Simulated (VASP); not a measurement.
# LiPaO2 (R-3m) in VASP: notebook

Runs on LiPaO2. Level: PBEsol. Tasks: single point, relaxation of shape and atoms at fixed volume.

All numbers are computed with VASP 6.6.1; they aren't measurements. Logs are shortened: lines on timing, memory, paths and dates and some standing lists are left out, and cuts for length are marked.

### 1 The cell of the first run

It takes space group R-3m (No. 166, trigonal). The conventional cell has a = 3.648 Å, b = 3.648 Å, c = 20.235 Å, α = 90.00°, β = 90.00°, γ = 120.00°. Within 4.4 Å of Li (site symmetry -3m) lie 8 O at 3.33 to 4.16 Å and 6 Li at 3.65 Å and 6 Pa at 3.98 Å. Within 3.0 Å of Pa (site symmetry -3m) lie 6 O at 2.25 Å. O (site symmetry 3m) has 3 Pa at 2.25 Å and 3 O at 2.63 Å within 3.0 Å.

### 2 Single point, PBEsol, collinear spin (19.43 Å³/atom)

INCAR

```
ALGO     = Normal         # electronic algorithm
EDIFF    = 1E-6           # SCF threshold, eV
ENCUT    = 520            # plane-wave cutoff, eV
GGA      = PS             # functional
ISIF     = 2              # what is computed and relaxed
ISMEAR   = 0              # smearing method
ISPIN    = 2              # spin polarisation
LASPH    = True           # aspherical terms in the spheres
LCHARG   = True           # write CHGCAR
LELF     = True           # ELF
LMAXMIX  = 6              # l up to which the mixer works
LORBIT   = 11             # projections on sites
LREAL    = False          # projectors in reciprocal space
LVHAR    = True         
LWAVE    = False          # write WAVECAR
MAGMOM   = 0 0.49 0 0     # initial moments
NBANDS   = 26             # bands
NELM     = 150            # most SCF steps
PREC     = Accurate       # precision mode
SIGMA    = 0.05           # smearing width, eV
```

KPOINTS

```
k-points
0
Gamma
  6 6 6
```

POSCAR

```
LiPaO2
1.0
    1.8238900969      1.0530234384      6.7449660820
   -1.8238900969      1.0530234384      6.7449660820
    0.0000000000     -2.1060468768      6.7449660820
Li Pa O
1 1 2
Direct
    0.5000000000      0.5000000000      0.5000000000
    0.0000000000      0.0000000000      0.0000000000
    0.2942241091      0.2942241091      0.2942241091
    0.7057758909      0.7057758909      0.7057758909
```

Potentials or basis: VASP PAW PBE potentials, release 64 (Li_sv, Pa, O).

Started as:

```
cat potpaw_PBE.64/Li_sv/POTCAR potpaw_PBE.64/Pa/POTCAR potpaw_PBE.64/O/POTCAR > POTCAR
mpirun -np 1 vasp_std > vasp.out
```

OUTCAR:

```text
EDIFF = 1E-6
   ENCUT = 520
   GGA = PS
   ISIF = 2
   ISMEAR = 0
   ISPIN = 2
   LASPH = True
   LORBIT = 11
   LREAL = False
   NELM = 150
   PREC = Accurate

 ion  position               nearest neighbor table
   1  0.500  0.500  0.500-
   2  0.000  0.000  0.000-   4 2.25   3 2.25   4 2.25   4 2.25   3 2.25   3 2.25
   3  0.294  0.294  0.294-   2 2.25   2 2.25   2 2.25
   4  0.706  0.706  0.706-   2 2.25   2 2.25   2 2.25

  LATTYP: Found a trigonal (rhomboedric) cell.
 ALAT       =     7.0661163941
 COS(alpha) =     0.8667504496

  Lattice vectors:

 A1 = (   1.8238900969,   1.0530234384,   6.7449660820)
 A2 = (  -1.8238900969,   1.0530234384,   6.7449660820)
 A3 = (   0.0000000000,  -2.1060468768,   6.7449660820)

Analysis of symmetry for initial positions (statically):
=====================================================================
 Subroutine PRICEL returns:
 Original cell was already a primitive cell.

 Routine SETGRP: Setting up the symmetry group for a
 trigonal (rhombohedral) supercell.

 Subroutine GETGRP returns: Found 12 space group operations
 (whereof 12 operations were pure point group operations)
 out of a pool of 12 trial point group operations.

The static configuration has the point symmetry D_3d.

Analysis of symmetry for dynamics (positions and initial velocities):
=====================================================================
 Subroutine PRICEL returns:
 Original cell was already a primitive cell.

 Routine SETGRP: Setting up the symmetry group for a
 trigonal (rhombohedral) supercell.

 Subroutine GETGRP returns: Found 12 space group operations
 (whereof 12 operations were pure point group operations)
 out of a pool of 12 trial point group operations.

The dynamic configuration has the point symmetry D_3d.

Analysis of structural, dynamic, and magnetic symmetry:
=====================================================================
 Subroutine PRICEL returns:
 Original cell was already a primitive cell.

 Routine SETGRP: Setting up the symmetry group for a
 trigonal (rhombohedral) supercell.

 Subroutine GETGRP returns: Found 12 space group operations
 (whereof 12 operations were pure point group operations)
 out of a pool of 12 trial point group operations.

The overall configuration has the point symmetry D_3d.

 Subroutine INISYM returns: Found 12 space group operations
 (whereof 12 operations are pure point group operations),
 and found     1 'primitive' translations

----------------------------------------------------------------------------------------

                                     Primitive cell

  volume of cell :      77.7263

  direct lattice vectors                    reciprocal lattice vectors
     1.823890097  1.053023438  6.744966082     0.274139325  0.158274413  0.049419571
    -1.823890097  1.053023438  6.744966082    -0.274139325  0.158274413  0.049419571
     0.000000000 -2.106046877  6.744966082     0.000000000 -0.316548826  0.049419571

  length of vectors
     7.066116394  7.066116394  7.066116394     0.320383291  0.320383291  0.320383291

  position of ions in fractional coordinates (direct lattice)
     0.500000000  0.500000000  0.500000000
     0.000000000  0.000000000  0.000000000
     0.294224109  0.294224109  0.294224109
     0.705775891  0.705775891  0.705775891

  ion indices of the primitive-cell ions
   primitive index   ion index
                 1           1
                 2           2
                 3           3
                 4           4

----------------------------------------------------------------------------------------

 KPOINTS: k-points

Automatic generation of k-mesh.
 Grid dimensions read from file:
 generate k-points for:    6    6    6

 Generating k-lattice:

  Cartesian coordinates                     Fractional coordinates (reciprocal lattice)
     0.045689887  0.026379069  0.008236595     0.166666667  0.000000000  0.000000000
    -0.045689887  0.026379069  0.008236595     0.000000000  0.166666667  0.000000000
     0.000000000 -0.052758138  0.008236595     0.000000000  0.000000000  0.166666667

  Length of vectors
     0.053397215  0.053397215  0.053397215

  Shift w.r.t. Gamma in fractional coordinates (k-lattice)
     0.000000000  0.000000000  0.000000000

 Subroutine IBZKPT returns following result:
 ===========================================

 Found     32 irreducible k-points:

 Following reciprocal coordinates:
            Coordinates               Weight
  0.000000  0.000000  0.000000      1.000000
  0.166667  0.000000  0.000000      6.000000
  0.333333  0.000000  0.000000      6.000000
  0.500000  0.000000  0.000000      3.000000
  0.166667  0.166667  0.000000      6.000000
  0.333333  0.166667  0.000000     12.000000
[... 16 lines left out ...]
  0.500000  0.500000  0.166667      6.000000
 -0.333333  0.500000  0.166667     12.000000
 [... further k-points ...]
   k-points           NKPTS =     32   k-points in BZ     NKDIM =     32   number of bands    NBANDS=     26
   number of dos      NEDOS =    301   number of ions     NIONS =      4
   total plane-waves  NPLWV = 157464
   dimension x,y,z NGX =    54 NGY =   54 NGZ =   54
   dimension x,y,z NGXF=   108 NGYF=  108 NGZF=  108
   ions per type =               1   1   2
   NGX,Y,Z   is equivalent  to a cutoff of  12.70, 12.70, 12.70 a.u.
   NGXF,Y,Z  is equivalent  to a cutoff of  25.41, 25.41, 25.41 a.u.
 SYSTEM =  unknown system
   PREC   = accura    normal or accurate (medium, high low for compatibility)
   ISTART =      0    job   : 0-new  1-cont  2-samecut
   ICHARG =      2    charge: 1-file 2-atom 10-const
   ISPIN  =      2    spin polarized calculation?
   LNONCOLLINEAR =      F non collinear calculations
   LSORBIT =      F    spin-orbit coupling
   LASPH  =      T    aspherical Exc in radial PAW
   ENCUT  =  520.0 eV  38.22 Ry    6.18 a.u.  13.14 13.14 13.14*2*pi/ulx,y,z
   NELM   =    150;   NELMIN=  2; NELMDL= -5     # of ELM steps
   EDIFF  = 0.1E-05   stopping-criterion for ELM
   LREAL  =      F    real-space projection
   EDIFFG = 0.1E-04   stopping-criterion for IOM
   NSW    =      0    number of steps for IOM
   IBRION =     -1    ionic relax: 0-MD 1-quasi-New 2-CG
   NFREE  =      0    steps in history (QN), initial steepest desc. (CG)
   ISIF   =      2    stress and relaxation
   ISYM   =      2    0-nonsym 1-usesym 2-fastsym
   POTIM  = 0.5000    time-step for ionic-motion
   TEBEG  =    0.0;   TEEND  =   0.0 temperature during run
   PSTRESS=    0.0 pullay stress
   NELECT =      28.0000    total number of electrons
   NUPDOWN=      -1.0000    fix difference up-down
   EMIN   =  10.00;   EMAX   =-10.00  energy-range for DOS
   EFERMI =   0.00;   METHOD = LEGACY
   ISMEAR =     0;   SIGMA  =   0.05  broadening in eV -4-tet -1-fermi 0-gaus
   EFERMI_NEDOS =   21; number of points for ismear=-14 and -15
   IALGO  =     38    algorithm
   IMIX   =      4    mixing-type and parameters
     AMIX     =   0.40;   BMIX     =  1.00
     AMIX_MAG =   1.60;   BMIX_MAG =  1.00
  volume/ion in A,a.u.               =      19.43       131.13
  Fermi-wavevector in a.u.,A,eV,Ry     =   1.164854  2.201255 18.461548  1.356885
  Thomas-Fermi vector in A             =   2.301387
   LORBIT       =     11    0 simple, 1 ext, 2 COOP (PROOUT), +10 PAW based schemes
   GGA     = PS    functional components
   LHFCALC =     F    Hartree Fock is set to
   AEXX    =    0.0000 exact exchange contribution
   IVDW    =     0    specifies the selected vdW correction
   LEPSILON=     F    determine dielectric tensor
   LRPA    =     F    only Hartree local field effects (RPA)
 spin polarized calculation
 Gauss-broadening in eV      SIGMA  =   0.05
  energy-cutoff  :      520.00
  volume of cell :       77.73
 maximum number of plane-waves:      2114
 NGX is ok and might be reduce to    54
   NGX = 27   NGY = 27   NGZ = 27

 number of electron      28.0000004 magnetization       0.6391471

 Free energy of the ion-electron system (eV)
  ---------------------------------------------------
  ext. energy  EPLUGINS =         0.00000000
  ---------------------------------------------------
  free energy    TOTEN  =       -31.69254912 eV

  energy without entropy =      -31.68948288  energy(sigma->0) =      -31.69101600

 E-fermi :   5.3196     XC(G=0):  -8.9805

 val. band max:        5.3190645622   @ k =  -0.3333   0.3333   0.1667
 cond. band min:       5.3633658269   @ k =   0.5000   0.0000   0.0000
 fundamental gap:      0.0443012648
 Fermi energy:         5.3195659448

 spin component 1

 k-point     1 :       0.0000    0.0000    0.0000
  band No.  band energies     occupation
      1     -41.6677      1.00000
      2     -37.6997      1.00000
      3     -16.3641      1.00000
      4     -15.1625      1.00000
      5     -13.8672      1.00000
      6     -13.8672      1.00000
[... 18 lines left out ...]
     25       8.9364      0.00000
     26      11.3084      0.00000
[... 644 lines left out ...]
      4     -16.3401      1.00000
      5     -14.2748      1.00000
      6     -12.8097      1.00000
[... 18 lines left out ...]
     25       9.5970      0.00000
     26      10.7775      0.00000

 [... further k-points ...]

 spin component 2

 k-point     1 :       0.0000    0.0000    0.0000
  band No.  band energies     occupation
      1     -41.6620      1.00000
      2     -37.4064      1.00000
      3     -16.2711      1.00000
      4     -15.1692      1.00000
      5     -13.6353      1.00000
      6     -13.6353      1.00000
[... 18 lines left out ...]
     25       9.1257      0.00000
     26      11.4881      0.00000
[... 644 lines left out ...]
      4     -16.2633      1.00000
      5     -14.0454      1.00000
      6     -12.6821      1.00000
[... 18 lines left out ...]
     25       9.7241      0.00000
     26      10.9544      0.00000

 [... further k-points ...]
[... 5 lines left out ...]
  --------------------------------------------------------------------------------------
  -------------------------------------------------------------------------------------
  Total        0.1437445      0.1437445     -0.1191120     -0.0000000      0.0000000      0.0000000
  in kB        2.9630173      2.9630173     -2.4552643     -0.0000000      0.0000000      0.0000000
  external PRESSURE =       1.1569234 kB  Pullay stress =       0.0000000 kB

 VOLUME and BASIS-vectors are now :
 -----------------------------------------------------------------------------
  energy-cutoff  :      520.00
  volume of cell :       77.73
      direct lattice vectors                 reciprocal lattice vectors
     1.823890097  1.053023438  6.744966082     0.274139325  0.158274413  0.049419571
    -1.823890097  1.053023438  6.744966082    -0.274139325  0.158274413  0.049419571
     0.000000000 -2.106046877  6.744966082     0.000000000 -0.316548826  0.049419571

 POSITION                                       TOTAL-FORCE (eV/Angst)
 -----------------------------------------------------------------------------------
      0.00000      0.00000     10.11745         0.000000      0.000000     -0.000000
      0.00000      0.00000      0.00000        -0.000000     -0.000000     -0.000000
      0.00000      0.00000      5.95359        -0.000000     -0.000000      0.025030
      0.00000      0.00000     14.28130        -0.000000     -0.000000     -0.025030
 -----------------------------------------------------------------------------------
    total drift:                               -0.000000      0.000000     -0.000000

  FREE ENERGIE OF THE ION-ELECTRON SYSTEM (eV)
  ---------------------------------------------------
  free  energy   TOTEN  =       -31.6925491247 eV

  energy  without entropy=      -31.6894828770  energy(sigma->0) =      -31.69101600

 total charge

# of ion       s       p       d       f       tot
--------------------------------------------------
    1        2.023   0.022   0.000   0.000   2.045
    2        2.156   6.037   1.159   1.622  10.975
    3        1.579   3.447   0.000   0.000   5.026
    4        1.579   3.447   0.000   0.000   5.026
--------------------------------------------------
tot          7.337  12.954   1.159   1.622  23.072

 magnetization (x)

# of ion       s       p       d       f       tot
--------------------------------------------------
    1        0.001   0.002   0.000   0.000   0.002
    2        0.007   0.009   0.039   0.490   0.545
    3       -0.001  -0.020   0.000   0.000  -0.021
    4       -0.001  -0.020   0.000   0.000  -0.021
--------------------------------------------------
tot          0.007  -0.030   0.039   0.490   0.505
```

It took 19 min on 1 thread of AMD EPYC 7R43 (Zen 3), shared host; peak memory 0.52 GiB.

Results:

```yaml
Free_energy: -31.6925 eV
Largest_force: 0.025 eV/Å
Net_moment: 0.64 μB per cell
Site_moments: Li +0.00; Pa +0.55; O -0.02 μB
Valence_electrons_inside_the_program's_atomic_spheres: Li 2.04; Pa 10.97; O 5.03
```

Forces on the atoms (eV/Å):
```
Li   0.000  0.000  0.000
Pa   0.000  0.000  0.000
O    0.000  0.000  0.025
O    0.000  0.000 -0.025
```

Caveat: the cutoff is under 1.25 times the usual one of these potentials, so pressure, stress and relaxed cells hold a basis-set (Pulay) error; a moment this small can come from the mesh or the smearing; the PAW data sets were made with another functional, which shifts forces and pressure a little; spin-orbit coupling is left out, which moves the levels of the heavy elements.

### 3 Relaxation of shape and atoms at fixed volume, PBEsol, collinear spin (19.43 Å³/atom)

INCAR

```
ALGO = Normal ; EDIFF = 1E-7
EDIFFG = -0.04 ; ENCUT = 600
GGA = PS ; IBRION = 2
ISIF = 4 ; ISMEAR = 0
ISPIN = 2 ; LASPH = T
LCHARG = F ; LMAXMIX = 6
LORBIT = 11 ; LREAL = F
LWAVE = F ; MAGMOM = 0 0.49 0 0
NELM = 150 ; NSW = 60
PREC = Accurate ; SIGMA = 0.05
```

KPOINTS is that of step 2.

POSCAR

```
LiPaO2
1.0
    1.8030606447      1.0409975486      6.9017056366
   -1.8030606447      1.0409975486      6.9017056366
    0.0000000000     -2.0819950971      6.9017056366
Li Pa O
1 1 2
Direct
    0.5000000000      0.5000000000      0.5000000000
    0.0000000000      0.0000000000      0.0000000000
    0.2954277370      0.2954277370      0.2954277370
    0.7045722630      0.7045722630      0.7045722630
```

Potentials or basis: VASP PAW PBE potentials, release 64 (Li_sv, Pa, O).

Started as:

```
cat potpaw_PBE.64/Li_sv/POTCAR potpaw_PBE.64/Pa/POTCAR potpaw_PBE.64/O/POTCAR > POTCAR
mpirun -np 1 vasp_std > vasp.out
```

Run time: 51 min. Hardware: 1 thread of AMD EPYC 7R43 (Zen 3), shared host; peak memory 0.69 GiB.

The run converged. Its results:

```
Free energy                                           : -31.6983 eV
Energy gained by relaxing                             : 8.5 meV/atom
Ionic steps                                           : 3
Pressure after relaxing                               : -0.2 GPa
Largest force after relaxing                          : 0.027 eV/Å
Net moment                                            : 0.63 μB per cell
Site moments                                          : Li +0.00; Pa +0.54; O -0.02 μB
Valence electrons inside the program's atomic spheres : Li 2.04; Pa 10.96; O 5.02
```

Forces on the atoms (eV/Å):
```
Li   0.000  0.000  0.000
Pa   0.000  0.000  0.000
O    0.000  0.000  0.027
O    0.000  0.000 -0.027
```

Stress tensor (GPa, compression positive):
```
-0.17  0.00  0.00
 0.00 -0.17  0.00
 0.00  0.00 -0.33
```

The path:
| step | energy change (eV) | largest force (eV/Å) | pressure (GPa) | volume (Å³) |
| --- | --- | --- | --- | --- |
| 1 | 0.0000 | 0.2916 | 3.46 | 77.73 |
| 2 | -0.0293 | 0.0810 | 1.05 | 77.73 |
| 3 | -0.0338 | 0.0267 | -0.22 | 77.73 |

Final structure:
```yaml
crystal:
  lattice:
    - [1.82691, 1.05477, 6.72271]
    - [-1.82691, 1.05477, 6.72271]
    - [0.00000, -2.10953, 6.72271]
  atoms:
    - { symbol: Li, position: [0.50000, 0.50000, 0.50000] }
    - { symbol: Pa, position: [0.00000, 0.00000, 0.00000] }
    - { symbol: O, position: [0.29437, 0.29437, 0.29437] }
    - { symbol: O, position: [0.70563, 0.70563, 0.70563] }
```

Levels at points of the mesh, in eV from the Fermi level:
Spin up:
| k point | band 12 | band 13 | band 14 | band 15 | band 16 | band 17 |
| --- | --- | --- | --- | --- | --- | --- |
| (0.00, 0.00, 0.00) | -4.79 | -4.79 | -1.63 | -0.04 | 0.51 | 0.51 |
| (0.50, 0.00, 0.00) | -4.89 | -4.66 | -0.23 | 0.03 | 0.15 | 0.45 |
| (0.50, 0.50, 0.00) | -4.89 | -4.66 | -0.18 | 0.15 | 0.28 | 0.44 |
| (0.50, 0.50, 0.50) | -4.79 | -4.79 | -1.18 | -0.03 | 0.40 | 0.51 |
Spin down:
```tsv
k point	band 10	band 11	band 12	band 13	band 14	band 15	band 16	band 17	band 18
(0.00, 0.00, 0.00)	-6.62	-5.55	-4.73	-4.73	-1.54	0.20	0.78	0.78	1.27
(0.50, 0.00, 0.00)	-5.19	-4.96	-4.84	-4.61	0.12	0.14	0.36	0.76	0.80
(0.50, 0.50, 0.00)	-5.22	-4.90	-4.84	-4.61	0.18	0.35	0.46	0.62	0.79
(0.50, 0.50, 0.50)	-6.51	-5.67	-4.73	-4.73	-1.10	0.21	0.61	0.77	0.77
```

Caveat: the cutoff is under 1.25 times the usual one of these potentials, so pressure, stress and relaxed cells hold a basis-set (Pulay) error; a moment this small can come from the mesh or the smearing; the PAW data sets were made with another functional, which shifts forces and pressure a little; spin-orbit coupling is left out, which moves the levels of the heavy elements.
